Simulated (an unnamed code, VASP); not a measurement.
**One calculation of F, two programs**

Contents of INCAR:

```
ALGO = Normal ; EDIFF = 1E-6
ENCUT = 520 ; GGA = PE
ISIF = 2 ; ISMEAR = -1
LASPH = True ; LCHARG = False
LREAL = False ; LWAVE = False
NBANDS = 22 ; NELM = 100
PREC = Accurate ; SIGMA = 0.02
```

File KPOINTS:

```
k-points
0
Gamma
  10 10 4
```

POSCAR

```
F
1.0
    2.4131009888     -1.6000012565      0.1027353268
    2.4131009888      1.6000012565      0.1027353268
   -0.2894017999      0.0000000000      6.4767010582
F
4
Direct
    0.5961378966      0.9038635765      0.5971035970
    0.0961364235      0.4038621034      0.9028964030
    0.4038621034      0.0961364235      0.4028964030
    0.9038635765      0.5961378966      0.0971035970
```

Input for the unnamed code:

```yaml
crystal:
  lattice:
    - [2.4131009888, -1.6000012565, 0.1027353268]
    - [2.4131009888, 1.6000012565, 0.1027353268]
    - [-0.2894017999, 0.0, 6.4767010582]
  atoms:
    - { symbol: F, position: [0.5961378966, 0.9038635765, 0.597103597] }
    - { symbol: F, position: [0.0961364235, 0.4038621034, 0.902896403] }
    - { symbol: F, position: [0.4038621034, 0.0961364235, 0.402896403] }
    - { symbol: F, position: [0.9038635765, 0.5961378966, 0.097103597] }
kpoints:
  mp_grid: { grid: [10, 10, 4] }
  band_path:
    path:
      - [0.0, 0.0, 0.0]
      - [-0.3597181349, 0.3597181349, 0.0]
      - [-0.6402818651, -0.3597181349, 0.0]
      - [-0.5, -0.5, 0.0]
      - [-0.5, -0.5, 0.5]
      - [-0.6405942499, -0.3594057501, 0.5]
      - [-0.3594057501, 0.3594057501, 0.5]
      - [0.0, 0.0, 0.5]
      - [-0.5, 0.0, 0.5]
    npoints: 1
hamiltonian:
  xc: pbe
scf:
  occupations: { method: fermi_dirac, width: 0.02 }
  n_extra_bands: 5
output:
  forces: true
  stress: true
  eigenvalues: true
```

Change from the starting cell: biaxial_xy strain -1.9%.

Alike in both runs: task single point; functional PBE; k mesh 10 × 10 × 4; occupations fermi-dirac, width 0.02 eV; no spin polarisation.

|  | VASP | unnamed code |
| --- | --- | --- |
| version | VASP 6.6.1 | unnamed code |
| potentials or method | VASP PAW PBE potentials, release 64 (F) | plane waves, PAW |
| plane-wave cutoff (eV) | 520 | 420 |
| valence electrons in the cell | 28 | 28 |

|  | VASP | unnamed code | unnamed code less VASP |
| --- | --- | --- | --- |
| gap on the k mesh at the Fermi level (eV) | 2.84 | 2.91 | +0.070 |
| pressure (GPa) | 5.9 | 5.4 | -0.49 |
| traceless stress, the component that is largest in VASP (GPa) | 3.69 | 1.97 | -1.726 |
| rms of the force components (eV/Å) | 0.578 | 0.343 | -0.2347 |

Atom by atom the forces differ by 0.235 eV/Å (rms over components).

Run times:

- unnamed code: 1.4 s of wall time on 4 threads of an Intel Xeon Platinum 8488C (Sapphire Rapids), started by `dft run input.yaml --threads 4 --pin off --max-ram 4608MiB --backend cpu --events-out ev --progress --plain --runs-dir out`.

Each run was timed once on a shared host, so it is rough. A run may also have computed things that aren't shown. The unnamed code was a development build.
